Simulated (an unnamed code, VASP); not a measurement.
# One calculation of Sn3Se, two programs

INCAR

```
PREC = Accurate
ENCUT = 520
EDIFF = 1E-7
ISMEAR = 0
SIGMA = 0.15
LREAL = False
LASPH = True
NELM = 80
ALGO = Normal
ISIF = 2
LWAVE = False
LCHARG = True
GGA = PE
LELF = True
LVHAR = True
NBANDS = 32
```

KPOINTS

```
regular mesh
0
Gamma
  12 12 12
```

Contents of POSCAR:

```
Sn3Se
1.0
    0.0000000000      3.7419340690      3.7419340690
    3.7279542406      0.0139798284      3.7279542406
    3.7279542406      3.7279542406      0.0139798284
Sn Se
3 1
Direct
    0.2500000000      0.2500000000      0.2500000000
    0.7500000000      0.7500000000      0.7500000000
    0.5000000000      0.5000000000      0.5000000000
    0.0000000000      0.0000000000      0.0000000000
```

Input for the unnamed code:

```yaml
crystal:
  lattice:
    - [0.0, 3.741934069, 3.741934069]
    - [3.7279542406, 0.0139798284, 3.7279542406]
    - [3.7279542406, 3.7279542406, 0.0139798284]
  atoms:
    - { symbol: Sn, position: [0.25, 0.25, 0.25] }
    - { symbol: Sn, position: [0.75, 0.75, 0.75] }
    - { symbol: Sn, position: [0.5, 0.5, 0.5] }
    - { symbol: Se, position: [0.0, 0.0, 0.0] }
basis:
  ecutwfc: 420
kpoints:
  mp_grid: { grid: [12, 12, 12] }
hamiltonian:
  xc: pbe
scf:
  occupations: { method: gaussian, width: 0.15 }
output:
  forces: true
  stress: true
  eigenvalues: true
```

Change from the starting cell: strain +0.0075 x Voigt [0, 0, 0, 1, 0, 0], atoms carried along.

Alike in both runs: task single point; functional PBE; k mesh 12 × 12 × 12; occupations gaussian, width 0.15 eV; no spin polarisation.

```csv
,VASP,unnamed code
version,VASP 6.6.1,unnamed code
potentials or method,"VASP PAW PBE potentials, release 64 (Sn_d, Se)","scalar-relativistic, plane waves, PAW"
plane-wave cutoff (eV),520,420
valence electrons in the cell,48,58
```

|  | VASP | unnamed code | unnamed code less VASP |
| --- | --- | --- | --- |
| gap on the k mesh at the Fermi level (eV) | none | none | - |
| pressure (GPa) | 0.1 | 0.1 | +0.03 |
| traceless stress, the component that is largest in VASP (GPa) | -0.08 | -0.08 | +0.001 |
| rms of the force components (eV/Å) | 0.007 | 0.007 | 0.0000 |

Atom by atom the forces differ by 0.000 eV/Å (rms over components). A gap of «none» marks a metal or a gap that the smearing closes. VASP's potentials hold 48 valence electrons a cell and the unnamed code's 58, so a difference there can come from the potentials and not from the codes.

How long it took:

- unnamed code: 67 s of wall time on 1 thread of an Intel Xeon at 2.7 GHz, started by `dft run input.yaml --threads 1 --pin off --max-ram 2560MiB --backend cpu --events-out ev --progress --plain --runs-dir out`.

Each run was timed once on a host shared with other jobs, which can slow it. A time includes anything else that the run computed. The unnamed code was a development build.
